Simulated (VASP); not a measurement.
# Al3Ni2 (P-3m1) in VASP: notebook, part 2 of 2

VASP 6.6.1.

### 3 Relaxation of shape and atoms at fixed volume, r2SCAN (13.11 Å³/atom)

Input file POSCAR:

```
Al3Ni2
1.0
    3.9662466620      0.0000000000      0.0000000000
   -1.9831233310      3.4348703670      0.0000000000
    0.0000000000      0.0000000000      4.8124173349
Al Ni
3 2
Direct
    0.0000000000      0.0000000000      0.0000000000
    0.3333333333      0.6666666667      0.6484376367
    0.6666666667      0.3333333333      0.3515623633
    0.3333333333      0.6666666667      0.1462123368
    0.6666666667      0.3333333333      0.8537876632
```

Input file INCAR.step1:

```
ALGO = Normal
EDIFF = 1E-5
EDIFFG = -0.005
ENCUT = 660
GGA = PE
GGA_COMPAT = False
IBRION = 2
ISIF = 3
ISMEAR = 0
KPAR = 4
LASPH = True
LCHARG = False
LREAL = False
LWAVE = True
NELM = 120
NELMIN = 4
NSW = 100
PREC = Accurate
SIGMA = 0.1
```

Input file INCAR.step2:

```
ALGO = Normal
EDIFF = 1E-7
EDIFFG = -0.01
ENCUT = 660
GGA_COMPAT = False
IBRION = 2
ISIF = 4
ISMEAR = 0
ISTART = 1
KPAR = 4
LASPH = True
LCHARG = False
LMIXTAU = True
LREAL = False
LWAVE = False
METAGGA = R2SCAN
NELM = 120
NELMIN = 4
NSW = 50
PREC = Accurate
SIGMA = 0.1
```

Input file KPOINTS:

```
k-points
0
Gamma
  12 12 8
```

Potentials or basis: VASP PAW PBE potentials, release 64 (Al, Ni).

Started as:

```
$ cat potpaw_PBE.64/Al/POTCAR potpaw_PBE.64/Ni/POTCAR > POTCAR
$ cp INCAR.step1 INCAR
$ mpirun -np 4 vasp_std > vasp.out
$ cp INCAR.step2 INCAR
$ mpirun -np 4 vasp_std > vasp.out
```

OUTCAR:

```text
EDIFF = 1E-7
   EDIFFG = -0.01
   ENCUT = 660
   IBRION = 2
   ISIF = 4
   ISMEAR = 0
   ISTART = 1
   LASPH = True
   LREAL = False
   METAGGA = R2SCAN
   NELM = 120
   NELMIN = 4
   NSW = 50
   PREC = Accurate

 ion  position               nearest neighbor table
   1  0.000  0.000  0.000-   4 2.40   5 2.40   5 2.40   4 2.40   5 2.40   4 2.40   2 2.85   3 2.85
                             2 2.85   3 2.85   3 2.85   2 2.85
   2  0.333  0.667  0.648-   4 2.40   4 2.42   5 2.49   5 2.49   5 2.49   3 2.70   3 2.70   3 2.70
                             1 2.85   1 2.85   1 2.85
   3  0.667  0.333  0.352-   5 2.40   5 2.42   4 2.49   4 2.49   4 2.49   2 2.70   2 2.70   2 2.70
                             1 2.85   1 2.85   1 2.85
   4  0.333  0.667  0.146-   2 2.40   1 2.40   1 2.40   1 2.40   2 2.42   3 2.49   3 2.49   3 2.49
                             5 2.69   5 2.69   5 2.69
   5  0.667  0.333  0.854-   3 2.40   1 2.40   1 2.40   1 2.40   3 2.42   2 2.49   2 2.49   2 2.49
                             4 2.69   4 2.69   4 2.69

  LATTYP: Found a hexagonal cell.
 ALAT       =     3.9662466620
 C/A-ratio  =     1.2133429272

  Lattice vectors:

 A1 = (   3.9662466620,   0.0000000000,   0.0000000000)
 A2 = (  -1.9831233310,   3.4348703670,   0.0000000000)
 A3 = (   0.0000000000,   0.0000000000,   4.8124173349)

Analysis of symmetry for initial positions (statically):
=====================================================================
 Subroutine PRICEL returns:
 Original cell was already a primitive cell.

 Routine SETGRP: Setting up the symmetry group for a
 hexagonal supercell.

 Subroutine GETGRP returns: Found 12 space group operations
 (whereof 12 operations were pure point group operations)
 out of a pool of 24 trial point group operations.

The static configuration has the point symmetry D_3d.

Analysis of symmetry for dynamics (positions and initial velocities):
=====================================================================
 Subroutine PRICEL returns:
[... 194 lines left out ...]
    total drift:                                0.000000     -0.000000      0.000000

  FREE ENERGIE OF THE ION-ELECTRON SYSTEM (eV)
  ---------------------------------------------------
  free  energy   TOTEN  =       -47.3311033250 eV

  energy  without entropy=      -47.3254674432  energy(sigma->0) =      -47.32828538

--------------------------------------- Ionic step        2  -------------------------------------------

 number of electron      28.9999998 magnetization

 Free energy of the ion-electron system (eV)
  ---------------------------------------------------
  ext. energy  EPLUGINS =         0.00000000
  ---------------------------------------------------
  free energy    TOTEN  =       -47.33144269 eV

  energy without entropy =      -47.32571754  energy(sigma->0) =      -47.32858011

 E-fermi :   8.8175     XC(G=0): -12.1983

 val. band max:        8.8049459829   @ k =   0.1667   0.0833   0.2500
 cond. band min:       8.8229853460   @ k =   0.2500   0.0833   0.3750
 fundamental gap:      0.0180393630
 Fermi energy:         8.8174930922

 k-point     1 :       0.0000    0.0000    0.0000
  band No.  band energies     occupation
      1      -2.4761      2.00000
      2       3.2255      2.00000
      3       3.6951      2.00000
      4       4.9625      2.00000
      5       4.9625      2.00000
      6       5.6196      2.00000
[... 481 lines left out ...]
      5       5.0716      2.00000
      6       5.4592      2.00000
[... 10 lines left out ...]
     17      13.1649      0.00000
     18      13.3437      0.00000

 [... further k-points ...]

------------------------ aborting loop because EDIFF is reached ----------------------------------------

  FORCE on cell =-STRESS in cart. coord.  units (eV):
  Direction    XX          YY          ZZ          XY          YZ          ZX
  --------------------------------------------------------------------------------------
  -------------------------------------------------------------------------------------
  Total        1.8021464      1.8021464      1.7895721      0.0000000      0.0000000     -0.0000000
  in kB       44.0399980     44.0399980     43.7327130      0.0000000      0.0000000     -0.0000000
  external PRESSURE =      43.9375697 kB  Pullay stress =       0.0000000 kB

 VOLUME and BASIS-vectors are now :
 -----------------------------------------------------------------------------
  energy-cutoff  :      660.00
  volume of cell :       65.56
      direct lattice vectors                 reciprocal lattice vectors
     3.964529384  0.000000000  0.000000000     0.252236748  0.145628954  0.000000000
    -1.982264692  3.433383160  0.000000000     0.000000000  0.291257909  0.000000000
     0.000000000 -0.000000000  4.816587338     0.000000000 -0.000000000  0.207615876

 POSITION                                       TOTAL-FORCE (eV/Angst)
 -----------------------------------------------------------------------------------
      0.00000      0.00000      0.00000         0.000000     -0.000000      0.000000
     -0.00000      2.28892      3.12097         0.000000     -0.000000      0.002345
      1.98226      1.14446      1.69562        -0.000000      0.000000     -0.002345
     -0.00000      2.28892      0.70701         0.000000     -0.000000      0.008476
      1.98226      1.14446      4.10958        -0.000000      0.000000     -0.008476
 -----------------------------------------------------------------------------------
    total drift:                                0.000000     -0.000000     -0.000000

  FREE ENERGIE OF THE ION-ELECTRON SYSTEM (eV)
  ---------------------------------------------------
  free  energy   TOTEN  =       -47.3314426874 eV

  energy  without entropy=      -47.3257175415  energy(sigma->0) =      -47.32858011

 reached required accuracy - stopping structural energy minimisation
```

OUTCAR.step1:

```text
EDIFF = 1E-5
   EDIFFG = -0.005
   ENCUT = 660
   GGA = PE
   IBRION = 2
   ISIF = 3
   ISMEAR = 0
   LASPH = True
   LREAL = False
[... 934 lines left out ...]
  -------------------------------------------------------------------------------------
  Total       -0.0129530     -0.0129530     -0.0191810      0.0000000      0.0000000      0.0000000
  in kB       -0.2988897     -0.2988897     -0.4426011      0.0000000      0.0000000      0.0000000
  external PRESSURE =      -0.3467935 kB  Pullay stress =       0.0000000 kB
[... 20 lines left out ...]
  FREE ENERGIE OF THE ION-ELECTRON SYSTEM (eV)
  ---------------------------------------------------
  free  energy   TOTEN  =       -25.2552362595 eV

  energy  without entropy=      -25.2483998133  energy(sigma->0) =      -25.25181804

 reached required accuracy - stopping structural energy minimisation
```

Run time: 20 min. Hardware: 4 MPI ranks of Oxide Virtual Turin-like, shared host; peak memory 0.39 GiB.

What came out:

```
Free energy                  : -47.3314 eV
Energy gained by relaxing    : 0.1 meV/atom
Ionic steps                  : 2
Pressure after relaxing      : 4.4 GPa
Largest force after relaxing : 0.008 eV/Å
Band gap on the k mesh       : zero (an odd number of electrons rules out a gap without spin polarisation)
```

Forces on the atoms (eV/Å):
```
Al   0.000  0.000  0.000
Al   0.000  0.000  0.002
Al   0.000  0.000 -0.002
Ni   0.000  0.000  0.008
Ni   0.000  0.000 -0.008
```

The path:
```
step  energy change (eV)  largest force (eV/Å)  pressure (GPa)  volume (Å³)
   1              0.0000                0.0572            4.45        65.56
   2             -0.0003                0.0085            4.39        65.56
```

Final structure:
```xyz
5
Lattice="3.9645 0.0000 0.0000 -1.9823 3.4334 0.0000 0.0000 0.0000 4.8166" Properties=species:S:1:pos:R:3 pbc="T T T"
Al    0.0000    0.0000    0.0000
Al    0.0000    2.2889    3.1210
Al    1.9823    1.1445    1.6956
Ni    0.0000    2.2889    0.7070
Ni    1.9823    1.1445    4.1096
```

Levels at points of the mesh, in eV from the Fermi level:
| k point | band 12 | band 13 | band 14 | band 15 | band 16 | band 17 | band 18 |
| --- | --- | --- | --- | --- | --- | --- | --- |
| (0.00, 0.00, 0.00) | -1.79 | -1.38 | 1.32 | 1.32 | 3.36 | 3.36 | 5.16 |
| (0.50, 0.00, 0.00) | -1.98 | -1.67 | -1.66 | -1.37 | 1.53 | 2.39 | 2.56 |
| (0.00, 0.00, 0.50) | -1.91 | 2.93 | 2.93 | 2.98 | 2.98 | 3.43 | 4.63 |
| (0.50, 0.00, 0.50) | -1.89 | -1.85 | -1.11 | -0.40 | 1.66 | 2.45 | 3.63 |

Caveat: the PAW data sets were made with another functional, which shifts forces and pressure a little.
